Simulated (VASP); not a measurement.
Here is a VASP 6.6.1 calculation.

INCAR

```
PREC     = Accurate       # precision mode
ENCUT    = 520            # plane-wave cutoff, eV
EDIFF    = 1E-6           # SCF threshold, eV
ISMEAR   = 0              # smearing method
SIGMA    = 0.05           # smearing width, eV
LREAL    = Auto         
LASPH    = T              # aspherical terms in the spheres
NELM     = 150            # most SCF steps
ALGO     = Normal         # electronic algorithm
ISIF     = 2              # what is computed and relaxed
LWAVE    = F              # write WAVECAR
LCHARG   = F              # write CHGCAR
ISPIN    = 2              # spin polarisation
MAGMOM   = 0 0 0 0 0 0 0 0 0 0 0 0 0 0 0 0 0 0 0 0 0 0 1 # initial moments
LORBIT   = 11             # projections on sites
LMAXMIX  = 4              # l up to which the mixer works
GGA      = PE             # functional
NBANDS   = 61             # bands
```

File KPOINTS:

```
regular mesh
0
Gamma
  2 2 1
```

POSCAR

```
Si16NiH6
1.0
    7.6791800000      0.0000000000      0.0000000000
    3.8395900000      6.6503650000      0.0000000000
    0.0000000000      0.0000000000     18.8687650000
H Si Ni
6 16 1
Direct
    0.1666666600      0.1666666600      0.0529976400
    0.6666666400      0.1666666600      0.0529976400
    0.1666666600      0.6666666300      0.0529976400
    0.6666666400      0.6666666300      0.0529976400
   -0.0012346050      0.5052065586      0.4223547615
    0.4607828691      0.5712837514      0.4202315590
    0.1666666600      0.1666666600      0.1324941000
    0.6666666400      0.1666666600      0.1324941000
    0.1666666600      0.6666666300      0.1324941000
    0.6666666400      0.6666666300      0.1324941000
   -0.1672544173      0.3327400906      0.1763688778
    0.3343212337      0.3327581461      0.1760568086
   -0.1679735358      0.8359109025      0.1771165798
    0.3344140793      0.8311905706      0.1649828626
   -0.1664555974      0.3375479864      0.3033914190
    0.3309496887      0.3349967630      0.3025464835
   -0.1761644024      0.8475191323      0.3042120931
    0.3270640058      0.8654104136      0.2834700925
    0.0170176921     -0.0016700916      0.3453943014
    0.4876290585      0.0032836936      0.3542005602
   -0.0043221423      0.5112965826      0.3427830227
    0.4867300454      0.5252602579      0.3362838218
    0.3352803876      0.8270934262      0.4003279989
```

Potentials or basis: VASP PAW PBE potentials, release 64 (H, Si, Ni).

The run is started by

```sh
$ cat potpaw_PBE.64/H/POTCAR potpaw_PBE.64/Si/POTCAR potpaw_PBE.64/Ni/POTCAR > POTCAR
$ mpirun -np 1 vasp_std > vasp.out
```

Problem. Estimate the site moments.

Solution. H +0.00, -0.00 (each value once); Si +0.00, -0.00, +0.01, +0.02, +0.09, +0.03 (each value once); Ni +0.37 μB.

Problem. Estimate the largest force.

Solution. 0.592 eV/Å.

Problem. Estimate the net moment.

Solution. 1.00 μB per cell.

Forces in eV/Å, atoms in the order of the input:
```
H   -0.016  0.182 -0.080
H    0.012  0.017 -0.026
H   -0.148 -0.068 -0.091
H    0.180 -0.098 -0.104
H    0.001  0.002 -0.006
H    0.004 -0.026 -0.013
Si   0.000  0.420 -0.009
Si  -0.009 -0.002  0.370
Si  -0.547 -0.228  0.002
Si   0.530 -0.229 -0.066
Si  -0.008  0.003  0.001
Si   0.009  0.003  0.002
Si  -0.001 -0.003  0.006
Si   0.001  0.000 -0.005
Si   0.001 -0.003  0.008
Si  -0.002 -0.003  0.000
Si  -0.003  0.003  0.002
Si   0.004  0.014  0.006
Si  -0.017  0.012 -0.019
Si   0.011  0.005 -0.008
Si  -0.002  0.000  0.002
Si  -0.003 -0.014 -0.001
Ni   0.003  0.014  0.028
```

Caveat: the k points lie up to 0.47 Å⁻¹ apart; there is no dipole correction, which matters where the two faces differ.

Cost: the PBE single point behind this (23 atoms in its input) took 45 min on one MPI rank of Intel Xeon 8259CL. The host was shared with other jobs, which can slow a run.
